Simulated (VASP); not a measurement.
**Mg2Si3: single point with PBE**

Mg2Si3:

```
Mg Si
1.0
     3.68371    0.00000    0.00000
    -1.84185    3.19019    0.00000
     0.00000    0.00000    8.52621
Mg Si
2 3
Direct
  0.33333 0.66667 0.21296
  0.66667 0.33333 0.78704
  0.00000 0.00000 0.00000
  0.33333 0.66667 0.55820
  0.66667 0.33333 0.44180
```

```json
{
 "Program": "VASP 6.6.1",
 "Task": "single point",
 "Functional": "PBE",
 "Potentials or basis": "VASP PAW PBE potentials, release 64 (Mg, Si)",
 "Cutoff": "520 eV",
 "k mesh": "12 × 12 × 8",
 "Occupations": "gaussian, width 0.1 eV",
 "Spin": "no spin polarisation"
}
```

- Pressure: -0.1 GPa
- Largest force: 0.008 eV/Å
- Band gap on the k mesh: zero (bands 8 and 9 overlap by 4.19 eV)

Forces in eV/Å, atoms in the order of the input:
```
Mg   0.000  0.000  0.004
Mg   0.000  0.000 -0.004
Si   0.000  0.000  0.000
Si   0.000  0.000 -0.008
Si   0.000  0.000  0.008
```

Stress tensor (GPa, compression positive):
```
-0.11  0.00  0.00
 0.00 -0.11  0.00
 0.00  0.00 -0.21
```

Levels at points of the mesh, in eV from the Fermi level:
```csv
k point,band 6,band 7,band 8,band 9,band 10,band 11
"(0.00, 0.00, 0.00)",-0.42,-0.42,2.46,2.46,2.56,3.34
"(0.50, 0.00, 0.00)",-2.91,-2.20,-0.14,0.86,0.95,2.09
"(0.00, 0.00, 0.50)",-0.42,1.08,2.51,2.53,2.53,3.21
"(0.50, 0.00, 0.50)",-2.19,-2.04,-1.67,0.07,0.78,1.18
```

Wall time 4.4 min on 1 thread of Intel Xeon 8259CL (shared host), peak memory 0.35 GiB.
